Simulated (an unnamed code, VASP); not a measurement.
**LiH5: VASP beside the unnamed code**

```xyz
6
Lattice="4.2583 0.0000 0.0000 -2.1291 3.6878 0.0000 0.0000 0.0000 3.3117" Properties=species:S:1:pos:R:3 pbc="T T T"
Li    0.0000    0.0000    0.2448
H     0.0000    2.4585    0.0465
H     2.1291    1.2293    0.0465
H     2.1291    0.0000    1.5432
H     1.0646    1.8439    1.5432
H    -1.0646    1.8439    1.5432
```

Alike in both runs: task relaxation of cell and atoms; functional PBE; k mesh 6 × 6 × 6; occupations gaussian, width 0.1 eV; no spin polarisation.

|  | VASP | unnamed code |
| --- | --- | --- |
| version | VASP 6.6.1 | unnamed code |
| potentials or method | VASP PAW PBE potentials, release 64 (Li_sv, H), cutoff 600 eV | scalar-relativistic, plane waves, PAW |
| valence electrons in the cell | 8 | 8 |

The unnamed code gave:

```
gap on the k mesh at the Fermi level, each at its own relaxed structure (eV) : none
relaxed volume (Å³/atom)                                                     : 9.29
relaxed cell length with the largest relative difference (Å)                 : 3.790
```

Q: Which values does VASP return?

A: gap on the k mesh at the Fermi level, each at its own relaxed structure (eV): none; relaxed volume (Å³/atom): 6.36; relaxed cell length with the largest relative difference (Å): 2.697.

A gap of «none» marks a metal or a gap that the smearing closes. One of these differences is far larger than is usual between the two programs; its cause wasn't traced.

Noted on VASP's run: the cutoff is short for stress, so the pressure is rough; the volume moved by over 15 %.

Cost of the runs:

|  | VASP | unnamed code |
| --- | --- | --- |
| wall time | not given | 22 s |
| run on | 1 core | 1 thread |
| processor | Intel Xeon 6975P-C (Granite Rapids) | Intel Xeon 6975P-C (Granite Rapids) |
| launch command | `mpirun -np 1 vasp_std > vasp.out` | `dft run input.yaml --threads 1 --pin off --max-ram 2048MiB --backend cpu --events-out ev --progress --plain --runs-dir out` |

Each run was timed once on a shared host, so it is rough. The unnamed code's time covers its whole relaxation, of 22 steps. The unnamed code was a development build. These times show the scale of the cost.
